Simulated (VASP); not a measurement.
# LiHF2 (P1) in VASP: single point with PBEsol

Aim: the single point of LiHF2 with PBEsol.

All numbers are computed with VASP 6.6.1; they aren't measurements. Logs are shortened: lines on timing, memory, paths and dates and some standing lists are left out, and cuts for length are marked.

### 1 The cell of the first run

The typed cell holds 16 atoms: a = 5.545 Å, b = 5.545 Å, c = 5.545 Å, α = 64.13°, β = 64.13°, γ = 64.13°.

### 2 Single point, PBEsol

INCAR reads:

```
PREC = Accurate ; ENCUT = 520
EDIFF = 1E-6 ; ISMEAR = -1
SIGMA = 0.0388 ; LREAL = Auto
LASPH = True ; NELM = 100
ALGO = Normal ; ISIF = 2
LWAVE = False ; LCHARG = False
GGA = PS ; NBANDS = 50
```

KPOINTS reads:

```
regular mesh
0
Gamma
  6 6 6
```

POSCAR reads:

```
LiHF2
1.0
   -2.9437146457     -1.6995544431      4.3811961022
    2.9437146457     -1.6995544431      4.3811961022
    0.0000000000      3.3991088862      4.3811961022
Li H F
4 4 8
Direct
    0.9834733566      0.0173642054      0.0109268319
    0.5089435285      0.4929737537      0.9875198520
    0.4710695363      0.0448431646      0.4780340851
    0.0073524678      0.5351177041      0.5046723336
    0.4582721479      0.5077104244      0.5209873470
    0.0136687461      0.9992601603      0.4945267859
    0.0119209571      0.4959763472      0.0097596301
    0.5207640268      0.9674244169      0.9940692338
    0.4082281072      0.4196515659      0.4118024095
    0.9132289656      0.9202645192      0.4268815561
    0.9242008547      0.4150210682      0.8987322731
    0.4155857383      0.8912121487      0.9285547146
    0.5833002397      0.5660920075      0.5903105887
    0.0980994162      0.0771200931      0.5777063372
    0.0860781596      0.5813344596      0.0915099069
    0.5868933508      0.0807521146      0.0722752453
```

Potentials or basis: VASP PAW PBE potentials, release 64 (Li_sv, H, F).

On the command line:

```
$ cat potpaw_PBE.64/Li_sv/POTCAR potpaw_PBE.64/H/POTCAR potpaw_PBE.64/F/POTCAR > POTCAR
$ mpirun -np 1 vasp_std > vasp.out
```

OUTCAR:

```text
PREC = Accurate
   ENCUT = 520
   EDIFF = 1E-6
   ISMEAR = -1
   LREAL = Auto
   LASPH = True
   NELM = 100
   ISIF = 2
   GGA = PS

 ion  position               nearest neighbor table
   1  0.983  0.017  0.011-  11 1.93  16 1.96  10 2.02  12 2.07  14 2.11  15 2.11
   2  0.509  0.493  0.988-  13 1.94  12 1.94  16 2.00  11 2.01  15 2.03   9 2.06
   3  0.471  0.045  0.478-  14 1.84   9 1.84  16 1.99  10 2.16  12 2.18
   4  0.007  0.535  0.505-  10 1.85  11 1.88   9 1.91  15 2.05  13 2.13  14 2.24
   5  0.458  0.508  0.521-   9 1.10  13 1.13
   6  0.014  0.999  0.495-  14 1.08  10 1.09
   7  0.012  0.496  0.010-  15 1.06  11 1.23
   8  0.521  0.967  0.994-  12 1.09  16 1.14
   9  0.408  0.420  0.412-   5 1.10   3 1.84   4 1.91   2 2.06
  10  0.913  0.920  0.427-   6 1.09   4 1.85   1 2.02   3 2.16
  11  0.924  0.415  0.899-   7 1.23   4 1.88   1 1.93   2 2.01
  12  0.416  0.891  0.929-   8 1.09   2 1.94   1 2.07   3 2.18
  13  0.583  0.566  0.590-   5 1.13   2 1.94   4 2.13
  14  0.098  0.077  0.578-   6 1.08   3 1.84   1 2.11   4 2.24
  15  0.086  0.581  0.092-   7 1.06   2 2.03   4 2.05   1 2.11
  16  0.587  0.081  0.072-   8 1.14   1 1.96   3 1.99   2 2.00

  LATTYP: Found a trigonal (rhomboedric) cell.
 ALAT       =     5.5451619008
 COS(alpha) =     0.4363714918

  Lattice vectors:

 A1 = (  -2.9437146457,  -1.6995544431,   4.3811961022)
 A2 = (   2.9437146457,  -1.6995544431,   4.3811961022)
 A3 = (   0.0000000000,   3.3991088862,   4.3811961022)

Analysis of symmetry for initial positions (statically):
=====================================================================
 Subroutine PRICEL returns:
 Original cell was already a primitive cell.

 Routine SETGRP: Setting up the symmetry group for a
 trigonal (rhombohedral) supercell.

 Subroutine GETGRP returns: Found  1 space group operations
 (whereof  1 operations were pure point group operations)
 out of a pool of 12 trial point group operations.

The static configuration has the point symmetry C_1 .

Analysis of symmetry for dynamics (positions and initial velocities):
=====================================================================
 Subroutine PRICEL returns:
 Original cell was already a primitive cell.

 Routine SETGRP: Setting up the symmetry group for a
 trigonal (rhombohedral) supercell.

 Subroutine GETGRP returns: Found  1 space group operations
 (whereof  1 operations were pure point group operations)
[... 134 lines left out ...]
   IBRION =     -1    ionic relax: 0-MD 1-quasi-New 2-CG
   NFREE  =      0    steps in history (QN), initial steepest desc. (CG)
   ISIF   =      2    stress and relaxation
   ISYM   =      2    0-nonsym 1-usesym 2-fastsym
   POTIM  = 0.5000    time-step for ionic-motion
   TEBEG  =    0.0;   TEEND  =   0.0 temperature during run
   PSTRESS=    0.0 pullay stress
   NELECT =      72.0000    total number of electrons
   NUPDOWN=      -1.0000    fix difference up-down
   EMIN   =  10.00;   EMAX   =-10.00  energy-range for DOS
   EFERMI =   0.00;   METHOD = LEGACY
   ISMEAR =    -1;   SIGMA  =   0.04  broadening in eV -4-tet -1-fermi 0-gaus
   EFERMI_NEDOS =   21; number of points for ismear=-14 and -15
   IALGO  =     38    algorithm
   IMIX   =      4    mixing-type and parameters
     AMIX     =   0.40;   BMIX     =  1.00
     AMIX_MAG =   1.60;   BMIX_MAG =  1.00
  volume/ion in A,a.u.               =       8.22        55.47
  Fermi-wavevector in a.u.,A,eV,Ry     =   1.339247  2.530810 24.403180  1.793583
  Thomas-Fermi vector in A             =   2.467654
   LORBIT       =      0    0 simple, 1 ext, 2 COOP (PROOUT), +10 PAW based schemes
   GGA     = PS    functional components
   LHFCALC =     F    Hartree Fock is set to
   AEXX    =    0.0000 exact exchange contribution
   IVDW    =     0    specifies the selected vdW correction
   LEPSILON=     F    determine dielectric tensor
   LRPA    =     F    only Hartree local field effects (RPA)
 non-spin polarized calculation
  energy-cutoff  :      520.00
  volume of cell :      131.51
 maximum number of plane-waves:      3556
 NGX is ok and might be reduce to    42
   NGX = 21   NGY = 21   NGZ = 21

 number of electron      71.9999996 magnetization

 Free energy of the ion-electron system (eV)
  ---------------------------------------------------
  ext. energy  EPLUGINS =         0.00000000
  ---------------------------------------------------
  free energy    TOTEN  =       -73.77868474 eV

  energy without entropy =      -73.77868474  energy(sigma->0) =      -73.77868474

 E-fermi :  -1.5218     XC(G=0):  -9.3854

 val. band max:       -2.5565952939   @ k =   0.5000   0.5000   0.5000
 cond. band min:       5.5419871884   @ k =   0.0000   0.0000   0.0000
 fundamental gap:      8.0985824824
 Fermi energy:        -1.5217543375

 k-point     1 :       0.0000    0.0000    0.0000
  band No.  band energies     occupation
      1     -42.7503      2.00000
      2     -42.7293      2.00000
      3     -42.5781      2.00000
      4     -42.5408      2.00000
      5     -23.9790      2.00000
      6     -23.6419      2.00000
[... 1213 lines left out ...]
     47      13.4177      0.00000
     48      13.5039      0.00000

 [... further k-points ...]

 [bands above 48 left out]

------------------------ aborting loop because EDIFF is reached ----------------------------------------

  FORCE on cell =-STRESS in cart. coord.  units (eV):
  Direction    XX          YY          ZZ          XY          YZ          ZX
  --------------------------------------------------------------------------------------
  -------------------------------------------------------------------------------------
  Total        1.1661288      0.9365169      9.4692223     -0.3612415     -0.5563885     -0.0133681
  in kB       14.2063458     11.4091027    115.3586489     -4.4008191     -6.7781944     -0.1628570
  external PRESSURE =      46.9913658 kB  Pullay stress =       0.0000000 kB

 VOLUME and BASIS-vectors are now :
 -----------------------------------------------------------------------------
  energy-cutoff  :      520.00
  volume of cell :      131.51
      direct lattice vectors                 reciprocal lattice vectors
    -2.943714646 -1.699554443  4.381196102    -0.169853420 -0.098064918  0.076082724
     2.943714646 -1.699554443  4.381196102     0.169853420 -0.098064918  0.076082724
     0.000000000  3.399108886  4.381196102     0.000000000  0.196129835  0.076082724

 POSITION                                       TOTAL-FORCE (eV/Angst)
 -----------------------------------------------------------------------------------
     -2.84395     -1.66384      4.43274        -0.270796     -0.181888     -0.115731
     -0.04701      1.65387      8.71611         0.081642     -0.143902     -0.031518
     -1.25469      0.74807      4.35468        -0.702827      0.300342     -0.049226
      1.55359      0.79348      4.58774        -0.005184      0.218820     -0.620416
      0.14553      0.12915      6.51471        -0.726445     -0.465348      0.839544
      2.90130     -0.04058      6.60446         0.180007      0.097033      0.199672
[... 8 lines left out ...]
      1.45789     -0.82325      3.32499         0.025735      0.042388      0.612419
     -1.48994     -0.88903      3.24174        -0.147594      0.045716      1.294224
 -----------------------------------------------------------------------------------
    total drift:                                0.001411      0.005375      0.001751

  FREE ENERGIE OF THE ION-ELECTRON SYSTEM (eV)
  ---------------------------------------------------
  free  energy   TOTEN  =       -73.7786847433 eV

  energy  without entropy=      -73.7786847433  energy(sigma->0) =      -73.77868474
```

OSZICAR:

```text
N       E                     dE             d eps       ncg     rms          rms(c)
DAV:   1     0.567803314929E+03    0.56780E+03   -0.38696E+04 11208   0.150E+03
DAV:   2    -0.319969655870E+02   -0.59980E+03   -0.58097E+03 12990   0.390E+02
DAV:   3    -0.740981940198E+02   -0.42101E+02   -0.41918E+02 15858   0.974E+01
DAV:   4    -0.776048689781E+02   -0.35067E+01   -0.34905E+01 19272   0.214E+01
DAV:   5    -0.777792888254E+02   -0.17442E+00   -0.17440E+00 15160   0.381E+00    0.121E+01
DAV:   6    -0.738687285351E+02    0.39106E+01   -0.11518E+01 13124   0.171E+01    0.426E+00
DAV:   7    -0.737746807673E+02    0.94048E-01   -0.68836E-01 15456   0.384E+00    0.265E+00
DAV:   8    -0.737751219617E+02   -0.44119E-03   -0.21705E-01 14414   0.298E+00    0.540E-01
DAV:   9    -0.737756075424E+02   -0.48558E-03   -0.32366E-02 14328   0.103E+00    0.192E-01
DAV:  10    -0.737784250963E+02   -0.28176E-02   -0.62926E-03 12964   0.455E-01    0.133E-01
DAV:  11    -0.737785073551E+02   -0.82259E-04   -0.99341E-04 14240   0.235E-01    0.427E-02
DAV:  12    -0.737786738948E+02   -0.16654E-03   -0.27807E-04 12276   0.945E-02    0.168E-02
DAV:  13    -0.737786828101E+02   -0.89153E-05   -0.40698E-05 16520   0.454E-02    0.116E-02
DAV:  14    -0.737786844795E+02   -0.16695E-05   -0.13116E-05 13288   0.183E-02    0.413E-03
DAV:  15    -0.737786847433E+02   -0.26376E-06   -0.15311E-06 11064   0.112E-02
   1 F= -.73778685E+02 E0= -.73778685E+02  d E =-.736768E-12
```

It took 14 min on 1 thread of AMD EPYC 9R45 (Zen 5), shared host; peak memory 0.52 GiB.

Results:

| Quantity | Value |
| --- | --- |
| Free energy | -73.7787 eV |
| Largest force | 2.285 eV/Å |
| Band gap on the k mesh | 8.10 eV, indirect (least direct gap 8.12 eV) |

Forces on the atoms (eV/Å):
```
Li  -0.271 -0.182 -0.116
Li   0.082 -0.144 -0.032
Li  -0.703  0.300 -0.049
Li  -0.005  0.219 -0.620
H   -0.726 -0.465  0.840
H    0.180  0.097  0.200
H    0.155 -0.068 -0.537
H    0.394  0.074  0.029
F    0.311  0.000 -1.391
F    0.276 -0.175 -2.261
F   -0.057  0.303  0.070
F    0.030 -0.170 -0.986
F    0.414  0.068  0.981
F    0.042  0.054  1.965
F    0.026  0.042  0.612
F   -0.148  0.046  1.294
```

Levels at points of the mesh, in eV from the valence-band top:
| k point | band 34 | band 35 | band 36 | band 37 | band 38 | band 39 |
| --- | --- | --- | --- | --- | --- | --- |
| (0.00, 0.00, 0.00) | -0.30 | -0.18 | -0.03 | 8.10 | 12.77 | 13.29 |
| (0.50, 0.00, 0.00) | -0.38 | -0.31 | -0.12 | 10.05 | 10.10 | 12.71 |
| (0.00, 0.50, 0.00) | -0.45 | -0.27 | -0.17 | 9.98 | 10.15 | 12.60 |
| (0.00, 0.00, 0.50) | -0.52 | -0.33 | -0.04 | 10.02 | 10.12 | 12.63 |
| (0.50, 0.50, 0.00) | -0.49 | -0.43 | -0.11 | 10.21 | 10.33 | 11.74 |
| (0.50, 0.00, 0.50) | -0.47 | -0.41 | -0.23 | 10.19 | 10.35 | 11.91 |
| (0.00, 0.50, 0.50) | -0.43 | -0.30 | -0.22 | 10.21 | 10.38 | 11.87 |
| (0.50, 0.50, 0.50) | -0.49 | -0.09 | 0.00 | 9.04 | 11.39 | 11.54 |

Caveat: the cutoff is under 1.25 times the usual one of these potentials, so pressure, stress and relaxed cells hold a basis-set (Pulay) error; the PAW data sets were made with another functional, which shifts forces and pressure a little. Expect the measured gap to be larger: semilocal functionals such as PBEsol lack the derivative discontinuity.
